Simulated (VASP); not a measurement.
# CoPdO2 (R-3m) in VASP: further runs

CoPdO2 is run at these levels: PBE+U; tasks: single point.

Everything below comes from runs of VASP 6.6.1. Logs are shortened: lines on timing, memory, paths and dates and some standing lists are left out, and cuts for length are marked.

## 1. The cell of the first run

The structure is trigonal, space group R-3m (No. 166). The conventional cell has a = 2.752 Å, b = 2.752 Å, c = 17.120 Å, α = 90.00°, β = 90.00°, γ = 120.00°. Within 2.4 Å of Co (site symmetry -3m) lie 6 O at 1.84 Å. Pd (site symmetry -3m) has 2 O at 1.92 Å within 2.5 Å. O (site symmetry 3m) has 3 Co at 1.84 Å and 1 Pd at 1.92 Å and 3 O at 2.45 Å within 2.5 Å.

## 2. Single point, PBE+U

The input, INCAR:

```
  PREC = Accurate
  ENCUT = 520
  EDIFF = 1E-6
  ISMEAR = 0
  SIGMA = 0.1
  LREAL = False
  LASPH = True
  NELM = 150
  ALGO = Normal
  ISIF = 2
  LWAVE = False
  LCHARG = False
  LMAXMIX = 4
  LDAU = True
  LDAUTYPE = 2
  LDAUL = 2 -1 -1
  LDAUU = 3.32 0 0
  LDAUJ = 0 0 0
  LDAUPRINT = 1
  GGA = PE
  NBANDS = 58
  NELECT = 94.0
```

The input, KPOINTS:

```
Automatic mesh
0
Gamma
  12 12 2
```

The input, POSCAR:

```
CoPdO2
1.0
    2.7515237418      0.0000000000      0.0000000000
   -1.3757618709      2.3828894595      0.0000000000
    0.0000000000      0.0000000000     17.1199300486
Co Pd O
3 3 6
Direct
    0.6666666667      0.3333333333      0.8333333333
    0.3333333333      0.6666666667      0.1666666667
    0.0000000000      0.0000000000      0.5000000000
    0.0000000000      0.0000000000      0.0000000000
    0.6666666667      0.3333333333      0.3333333333
    0.3333333333      0.6666666667      0.6666666667
    0.3333333333      0.6666666667      0.7786718412
    0.0000000000      0.0000000000      0.8879948255
    0.0000000000      0.0000000000      0.1120051745
    0.6666666667      0.3333333333      0.2213281588
    0.6666666667      0.3333333333      0.4453385078
    0.3333333333      0.6666666667      0.5546614922
```

Potentials or basis: VASP PAW PBE potentials, release 64 (Co, Pd, O).

Launch:

```
$ cat potpaw_PBE.64/Co/POTCAR potpaw_PBE.64/Pd/POTCAR potpaw_PBE.64/O/POTCAR > POTCAR
$ mpirun -np 1 vasp_std > vasp.out
```

OUTCAR:

```text
PREC = Accurate
   ENCUT = 520
   EDIFF = 1E-6
   ISMEAR = 0
   LREAL = False
   LASPH = True
   NELM = 150
   ISIF = 2
   GGA = PE
   NELECT = 94.0

 ion  position               nearest neighbor table
   1  0.667  0.333  0.833-   7 1.84   7 1.84   7 1.84   8 1.84   8 1.84   8 1.84   6 3.27   6 3.27
                             6 3.27   4 3.27   4 3.27   4 3.27
   2  0.333  0.667  0.167-  10 1.84  10 1.84  10 1.84   9 1.84   9 1.84   9 1.84   5 3.27   5 3.27
                             5 3.27   4 3.27   4 3.27   4 3.27
   3  0.000  0.000  0.500-  11 1.84  12 1.84  12 1.84  11 1.84  11 1.84  12 1.84   5 3.27   6 3.27
                             6 3.27   5 3.27   6 3.27   5 3.27
   4  0.000  0.000  0.000-   8 1.92   9 1.92   1 3.27   2 3.27   2 3.27   1 3.27   1 3.27   2 3.27
[... 5 lines left out ...]
   7  0.333  0.667  0.779-   1 1.84   1 1.84   1 1.84   6 1.92
   8  0.000  0.000  0.888-   1 1.84   1 1.84   1 1.84   4 1.92
   9  0.000  0.000  0.112-   2 1.84   2 1.84   2 1.84   4 1.92
  10  0.667  0.333  0.221-   2 1.84   2 1.84   2 1.84   5 1.92
  11  0.667  0.333  0.445-   3 1.84   3 1.84   3 1.84   5 1.92
  12  0.333  0.667  0.555-   3 1.84   3 1.84   3 1.84   6 1.92

  LATTYP: Found a hexagonal cell.
 ALAT       =     2.7515237418
 C/A-ratio  =     6.2219815837

  Lattice vectors:

 A1 = (   2.7515237418,   0.0000000000,   0.0000000000)
 A2 = (  -1.3757618709,   2.3828894595,   0.0000000000)
 A3 = (   0.0000000000,   0.0000000000,  17.1199300486)

Analysis of symmetry for initial positions (statically):
=====================================================================
 Subroutine PRICEL returns following result:

  LATTYP: Found a trigonal (rhomboedric) cell.
 ALAT       =     5.9236311471
 COS(alpha) =     0.8921201043

  Lattice vectors:

 A1 = (   1.3757618712,  -0.7942964867,  -5.7066433507)
 A2 = (  -1.3757618715,  -0.7942964862,  -5.7066433473)
 A3 = (   0.0000000003,   1.5885929728,  -5.7066433507)

   3 primitive cells build up your supercell.

 Routine SETGRP: Setting up the symmetry group for a
 hexagonal supercell.

 Subroutine GETGRP returns: Found 12 space group operations
 (whereof 12 operations were pure point group operations)
 out of a pool of 24 trial point group operations.

The static configuration has the point symmetry D_3d.

Analysis of symmetry for dynamics (positions and initial velocities):
=====================================================================
 Subroutine PRICEL returns following result:

  LATTYP: Found a trigonal (rhomboedric) cell.
 ALAT       =     5.9236311471
 COS(alpha) =     0.8921201043

  Lattice vectors:

 A1 = (   1.3757618712,  -0.7942964867,  -5.7066433507)
 A2 = (  -1.3757618715,  -0.7942964862,  -5.7066433473)
 A3 = (   0.0000000003,   1.5885929728,  -5.7066433507)

   3 primitive cells build up your supercell.

 Routine SETGRP: Setting up the symmetry group for a
 hexagonal supercell.

 Subroutine GETGRP returns: Found 12 space group operations
 (whereof 12 operations were pure point group operations)
 out of a pool of 24 trial point group operations.

The dynamic configuration has the point symmetry D_3d.

 Subroutine INISYM returns: Found 12 space group operations
 (whereof 12 operations are pure point group operations),
 and found     3 'primitive' translations

[... 77 lines left out ...]
  0.250000  0.000000  0.500000      6.000000
  0.333333  0.000000  0.500000      6.000000
 [... further k-points ...]
   k-points           NKPTS =     38   k-points in BZ     NKDIM =     38   number of bands    NBANDS=     58
   number of dos      NEDOS =    301   number of ions     NIONS =     12
   total plane-waves  NPLWV =  51200
   dimension x,y,z NGX =    20 NGY =   20 NGZ =  128
   dimension x,y,z NGXF=    40 NGYF=   40 NGZF=  256
   ions per type =               3   3   6
   NGX,Y,Z   is equivalent  to a cutoff of  12.08, 12.08, 12.43 a.u.
   NGXF,Y,Z  is equivalent  to a cutoff of  24.17, 24.17, 24.86 a.u.
 SYSTEM =  unknown system
   PREC   = accura    normal or accurate (medium, high low for compatibility)
[... 38 lines left out ...]
  o =  0.4450  v =  0.0000  0.0000  0.0000  0.0000  0.0000  0.5820  0.0000 -0.0000 -0.8132 -0.0000      0.0000  0.0000  0.0000  0.0000  0.0000  0.0000  0.0000  0.0000  0.0000  0.0000
  o =  0.9722  v =  0.0000  0.0000  0.0000  0.0000  0.0000  0.0000 -0.5820 -0.0000  0.0000 -0.8132      0.0000  0.0000  0.0000  0.0000  0.0000  0.0000  0.0000  0.0000  0.0000  0.0000
  o =  0.9722  v =  0.0000 -0.5820 -0.0000  0.0000 -0.8132  0.0000  0.0000  0.0000  0.0000  0.0000      0.0000  0.0000  0.0000  0.0000  0.0000  0.0000  0.0000  0.0000  0.0000  0.0000
  o =  0.9722  v =  0.8132  0.0000  0.0000  0.5820  0.0000  0.0000  0.0000  0.0000  0.0000  0.0000      0.0000  0.0000  0.0000  0.0000  0.0000  0.0000  0.0000  0.0000  0.0000  0.0000
  o =  0.9722  v =  0.0000  0.0000  0.0000  0.0000  0.0000  0.8132  0.0000  0.0000  0.5820  0.0000      0.0000  0.0000  0.0000  0.0000  0.0000  0.0000  0.0000  0.0000  0.0000  0.0000
  o =  0.9746  v =  0.0000  0.0000  0.0000  0.0000  0.0000  0.0000  0.0000 -1.0000  0.0000  0.0000      0.0000  0.0000  0.0000  0.0000  0.0000  0.0000  0.0000  0.0000  0.0000  0.0000
  o =  0.9746  v =  0.0000  0.0000 -1.0000  0.0000  0.0000  0.0000  0.0000  0.0000  0.0000  0.0000      0.0000  0.0000  0.0000  0.0000  0.0000  0.0000  0.0000  0.0000  0.0000  0.0000

 number of electron      94.0000002 magnetization

 Free energy of the ion-electron system (eV)
  ---------------------------------------------------
  ext. energy  EPLUGINS =         0.00000000
  ---------------------------------------------------
  free energy    TOTEN  =       -59.48692432 eV

  energy without entropy =      -59.46914119  energy(sigma->0) =      -59.47803275

 E-fermi :  10.1218     XC(G=0): -13.1249

 val. band max:       10.0927668502   @ k =   0.4167   0.0833   0.0000
 cond. band min:      10.1548034783   @ k =   0.4167   0.1667   0.0000
 fundamental gap:      0.0620366281
 Fermi energy:        10.1218188687

 k-point     1 :       0.0000    0.0000    0.0000
  band No.  band energies     occupation
      1     -12.6189      2.00000
      2     -12.4651      2.00000
      3     -12.4650      2.00000
      4     -10.6261      2.00000
      5     -10.6260      2.00000
      6     -10.3549      2.00000
[... 1453 lines left out ...]
     57      14.2076      0.00000
     58      18.8959      0.00000

 [... further k-points ...]
[... 5 lines left out ...]
  --------------------------------------------------------------------------------------
  -------------------------------------------------------------------------------------
  Total       35.9211053     35.9211053     49.7662068      0.0000000      0.0000000      0.0000000
  in kB      512.7210256    512.7210256    710.3395173      0.0000000      0.0000000      0.0000000
  external PRESSURE =     578.5938562 kB  Pullay stress =       0.0000000 kB

 VOLUME and BASIS-vectors are now :
 -----------------------------------------------------------------------------
  energy-cutoff  :      520.00
  volume of cell :      112.25
      direct lattice vectors                 reciprocal lattice vectors
     2.751523742  0.000000000  0.000000000     0.363434989  0.209829289  0.000000000
    -1.375761871  2.382889459  0.000000000     0.000000000  0.419658577  0.000000000
     0.000000000  0.000000000 17.119930049     0.000000000  0.000000000  0.058411454

 POSITION                                       TOTAL-FORCE (eV/Angst)
 -----------------------------------------------------------------------------------
      1.37576      0.79430     14.26661        -0.000000      0.000000      0.000000
     -0.00000      1.58859      2.85332        -0.000000      0.000000      0.000000
      0.00000      0.00000      8.55997        -0.000000      0.000000      0.000000
      0.00000      0.00000      0.00000        -0.000000      0.000000      0.000000
      1.37576      0.79430      5.70664        -0.000000      0.000000      0.000000
     -0.00000      1.58859     11.41329        -0.000000      0.000000      0.000000
     -0.00000      1.58859     13.33081         0.000000     -0.000000      0.111865
      0.00000      0.00000     15.20241        -0.000000      0.000000     -0.111865
      0.00000      0.00000      1.91752         0.000000      0.000000      0.111865
      1.37576      0.79430      3.78912        -0.000000     -0.000000     -0.111865
      1.37576      0.79430      7.62416         0.000000      0.000000      0.111865
     -0.00000      1.58859      9.49577        -0.000000     -0.000000     -0.111865
 -----------------------------------------------------------------------------------
    total drift:                                0.000000      0.000000      0.000000

  FREE ENERGIE OF THE ION-ELECTRON SYSTEM (eV)
  ---------------------------------------------------
  free  energy   TOTEN  =       -59.4869243162 eV

  energy  without entropy=      -59.4691411937  energy(sigma->0) =      -59.47803275
```

Run time: 5.2 min. Hardware: 1 thread of Intel Xeon Platinum 8259CL at 2.50GHz (Skylake/Cascade Lake), shared host; peak memory 0.35 GiB.

Results:

| Quantity | Value |
| --- | --- |
| Free energy | -59.4869 eV |
| Largest force | 0.112 eV/Å |

Forces on the atoms (eV/Å):
```
Co   0.000  0.000  0.000
Co   0.000  0.000  0.000
Co   0.000  0.000  0.000
Pd   0.000  0.000  0.000
Pd   0.000  0.000  0.000
Pd   0.000  0.000  0.000
O    0.000  0.000  0.112
O    0.000  0.000 -0.112
O    0.000  0.000  0.112
O    0.000  0.000 -0.112
O    0.000  0.000  0.112
O    0.000  0.000 -0.112
```

Eigenvalues of the final occupation matrices:
```
    site  spin  trace               eigenvalues
site 1 d     1   3.81  0.45 0.45 0.97 0.97 0.97
site 1 d     2   3.81  0.45 0.45 0.97 0.97 0.97
site 2 d     1   3.81  0.45 0.45 0.97 0.97 0.97
site 2 d     2   3.81  0.45 0.45 0.97 0.97 0.97
site 3 d     1   3.81  0.45 0.45 0.97 0.97 0.97
site 3 d     2   3.81  0.45 0.45 0.97 0.97 0.97
```

Caveat: the cell carries a net charge on a neutralising background, which shifts energy and pressure; the cell is charged against a uniform background, so pressure and absolute levels hang on convention; the run has no spin polarisation; U without spin polarisation on a metal has little footing. Spin polarisation is off, so any magnetic state and its effect on volume and gap are missing.

## 3. Single point, PBE+U (equal strain along all axes, cell held: -6.0 %, then relaxed in part)

The input, INCAR:

```
SYSTEM = CoPdO2
ALGO     = Normal         ! electronic algorithm
EDIFF    = 1E-6           ! SCF threshold, eV
ENCUT    = 520            ! plane-wave cutoff, eV
GGA      = PE             ! functional
ISIF     = 2              ! what is computed and relaxed
ISMEAR   = 0              ! smearing method
LASPH    = .True.         ! aspherical terms in the spheres
LCHARG   = .False.        ! write CHGCAR
LDAU     = .True.         ! DFT+U
LDAUJ    = 0 0 0        
LDAUL    = 2 -1 -1        ! shell
LDAUPRINT= 1            
LDAUTYPE = 2            
LDAUU    = 3.32 0 0       ! U, eV
LMAXMIX  = 4              ! l up to which the mixer works
LREAL    = .False.        ! projectors in reciprocal space
LWAVE    = .False.        ! write WAVECAR
NBANDS   = 58             ! bands
NELM     = 150            ! most SCF steps
PREC     = Accurate       ! precision mode
SIGMA    = 0.1            ! smearing width, eV
```

The input, KPOINTS:

```
k-points
0
Gamma
  12 12 2
  0 0 0
```

The input, POSCAR:

```
CoPdO2
1.0
    2.6942003331      0.0000000000      0.0000000000
   -1.3471001666      2.3332459314      0.0000000000
    0.0000000000      0.0000000000     16.7632648423
Co Pd O
3 3 6
Direct
    0.6666666667      0.3333333333      0.8333333333
    0.3333333333      0.6666666667      0.1666666667
    0.0000000000      0.0000000000      0.5000000000
    0.0000000000      0.0000000000      0.0000000000
    0.6666666667      0.3333333333      0.3333333333
    0.3333333333      0.6666666667      0.6666666667
    0.3333333333      0.6666666667      0.7780893255
    0.0000000000      0.0000000000      0.8885773412
    0.0000000000      0.0000000000      0.1114226588
    0.6666666667      0.3333333333      0.2219106745
    0.6666666667      0.3333333333      0.4447559921
    0.3333333333      0.6666666667      0.5552440079
```

Potentials or basis: VASP PAW PBE potentials, release 64 (Co, Pd, O).

Launch:

```
$ cat potpaw_PBE.64/Co/POTCAR potpaw_PBE.64/Pd/POTCAR potpaw_PBE.64/O/POTCAR > POTCAR
$ mpirun -np 1 vasp_std > vasp.out
```

It took 5.5 min on 1 thread of Intel Xeon Platinum 8259CL at 2.50GHz (Skylake/Cascade Lake), shared host; peak memory 0.33 GiB.

Results (log left out):

```
Free energy            : -67.3534 eV
Pressure               : 57.6 GPa
Largest force          : 0.204 eV/Å
Band gap on the k mesh : zero (an odd number of electrons rules out a gap without spin polarisation)
```

Forces on the atoms (eV/Å):
```
Co   0.000  0.000  0.000
Co   0.000  0.000  0.000
Co   0.000  0.000  0.000
Pd   0.000  0.000  0.000
Pd   0.000  0.000  0.000
Pd   0.000  0.000  0.000
O    0.000  0.000  0.204
O    0.000  0.000 -0.204
O    0.000  0.000  0.204
O    0.000  0.000 -0.204
O    0.000  0.000  0.204
O    0.000  0.000 -0.204
```

Stress tensor (GPa, compression positive):
```
48.37  0.00  0.00
 0.00 48.37  0.00
 0.00  0.00 75.96
```

Levels at points of the mesh, in eV from the Fermi level:
| k point | band 43 | band 44 | band 45 | band 46 | band 47 | band 48 | band 49 | band 50 |
| --- | --- | --- | --- | --- | --- | --- | --- | --- |
| (0.00, 0.00, 0.00) | -1.91 | -1.91 | -1.22 | -1.22 | -1.22 | -1.22 | 2.25 | 2.25 |
| (0.50, 0.00, 0.00) | -0.63 | -0.63 | -0.63 | 0.54 | 0.92 | 0.92 | 2.12 | 2.12 |
| (0.00, 0.00, 0.50) | -1.75 | -1.75 | -1.75 | -1.75 | -0.97 | -0.97 | 2.13 | 2.13 |
| (0.50, 0.00, 0.50) | -0.63 | -0.63 | -0.63 | 0.64 | 0.64 | 1.14 | 1.87 | 2.05 |

Eigenvalues of the final occupation matrices:
```
    site  spin  trace               eigenvalues
site 1 d     1   3.83  0.45 0.45 0.97 0.97 0.98
site 1 d     2   3.83  0.45 0.45 0.97 0.97 0.98
site 2 d     1   3.83  0.45 0.45 0.97 0.97 0.98
site 2 d     2   3.83  0.45 0.45 0.97 0.97 0.98
site 3 d     1   3.83  0.45 0.45 0.97 0.97 0.98
site 3 d     2   3.83  0.45 0.45 0.97 0.97 0.98
```

Caveat: the cell differs from its parent crystal (equal strain along all axes, cell held: -6.0 %, then relaxed in part); the cell stands under pressure; an odd number of electrons without spin polarisation forces a metal; a magnetic or distorted state may lie lower; the run has no spin polarisation; U without spin polarisation on a metal has little footing. Spin polarisation is off, so any magnetic state and its effect on volume and gap are missing.

## 4. Single point, PBE+U (biaxial strain in the a-b plane: -2.0 %, then relaxed in part)

The input, INCAR:

```
PREC = Accurate ; ENCUT = 520
EDIFF = 1E-6 ; ISMEAR = 0
SIGMA = 0.1 ; LREAL = F
LASPH = T ; NELM = 150
ALGO = Normal ; ISIF = 2
LWAVE = F ; LCHARG = F
LMAXMIX = 4 ; LDAU = T
LDAUTYPE = 2 ; LDAUL = 2 -1 -1
LDAUU = 3.32 0 0 ; LDAUJ = 0 0 0
LDAUPRINT = 1 ; GGA = PE
NBANDS = 58
```

The input, KPOINTS:

```
Automatic mesh
0
Gamma
  12 12 2
```

The input, POSCAR:

```
CoPdO2
1.0
    2.8088471558      0.0000000000      0.0000000000
   -1.4044235779      2.4325329923      0.0000000000
    0.0000000000      0.0000000000     18.0093151722
Co Pd O
3 3 6
Direct
    0.6666666667      0.3333333333      0.8333333333
    0.3333333333      0.6666666667      0.1666666667
    0.0000000000      0.0000000000      0.5000000000
    0.0000000000      0.0000000000      0.0000000000
    0.6666666667      0.3333333333      0.3333333333
    0.3333333333      0.6666666667      0.6666666667
    0.3333333333      0.6666666667      0.7781331690
    0.0000000000      0.0000000000      0.8885334977
    0.0000000000      0.0000000000      0.1114665023
    0.6666666667      0.3333333333      0.2218668310
    0.6666666667      0.3333333333      0.4447998356
    0.3333333333      0.6666666667      0.5552001644
```

Launch:

```
$ cat potpaw_PBE.64/Co/POTCAR potpaw_PBE.64/Pd/POTCAR potpaw_PBE.64/O/POTCAR > POTCAR
$ mpirun -np 1 vasp_std > vasp.out
```

It took 5.7 min on 1 thread of AMD EPYC 7R13 (Zen 3), shared host; peak memory 0.38 GiB.

Results (log left out):

* Free energy: -70.4545 eV
* Pressure: 3.8 GPa
* Largest force: 0.087 eV/Å
* Band gap on the k mesh: zero (an odd number of electrons rules out a gap without spin polarisation)

Forces in eV/Å, atoms in the order of the input:
```
Co   0.000  0.000  0.000
Co   0.000  0.000  0.000
Co   0.000  0.000  0.000
Pd   0.000  0.000  0.000
Pd   0.000  0.000  0.000
Pd   0.000  0.000  0.000
O    0.000  0.000  0.087
O    0.000  0.000 -0.087
O    0.000  0.000  0.087
O    0.000  0.000 -0.087
O    0.000  0.000  0.087
O    0.000  0.000 -0.087
```

Stress tensor (GPa, compression positive):
```
 6.11  0.00  0.00
 0.00  6.11  0.00
 0.00  0.00 -0.79
```

Levels at points of the mesh, in eV from the Fermi level:
| k point | band 44 | band 45 | band 46 | band 47 | band 48 | band 49 | band 50 | band 51 |
| --- | --- | --- | --- | --- | --- | --- | --- | --- |
| (0.00, 0.00, 0.00) | -1.55 | -0.94 | -0.94 | -0.94 | -0.94 | 2.07 | 2.07 | 2.07 |
| (0.50, 0.00, 0.00) | -0.38 | -0.38 | 0.23 | 0.57 | 0.57 | 1.87 | 1.87 | 2.03 |
| (0.00, 0.00, 0.50) | -1.31 | -1.31 | -1.31 | -0.78 | -0.78 | 2.00 | 2.00 | 2.20 |
| (0.50, 0.00, 0.50) | -0.38 | -0.38 | 0.32 | 0.32 | 0.74 | 1.68 | 1.95 | 2.15 |

Eigenvalues of the final occupation matrices:
| site | spin | trace | eigenvalues |
| --- | --- | --- | --- |
| site 1 d | 1 | 3.70 | 0.40 0.40 0.97 0.97 0.97 |
| site 1 d | 2 | 3.70 | 0.40 0.40 0.97 0.97 0.97 |
| site 2 d | 1 | 3.70 | 0.40 0.40 0.97 0.97 0.97 |
| site 2 d | 2 | 3.70 | 0.40 0.40 0.97 0.97 0.97 |
| site 3 d | 1 | 3.70 | 0.40 0.40 0.97 0.97 0.97 |
| site 3 d | 2 | 3.70 | 0.40 0.40 0.97 0.97 0.97 |

Caveat: the cell differs from its parent crystal (biaxial strain in the a-b plane: -2.0 %, then relaxed in part); the cell stands under pressure; an odd number of electrons without spin polarisation forces a metal; a magnetic or distorted state may lie lower; the run has no spin polarisation; U without spin polarisation on a metal has little footing. Spin polarisation is off, so any magnetic state and its effect on volume and gap are missing.
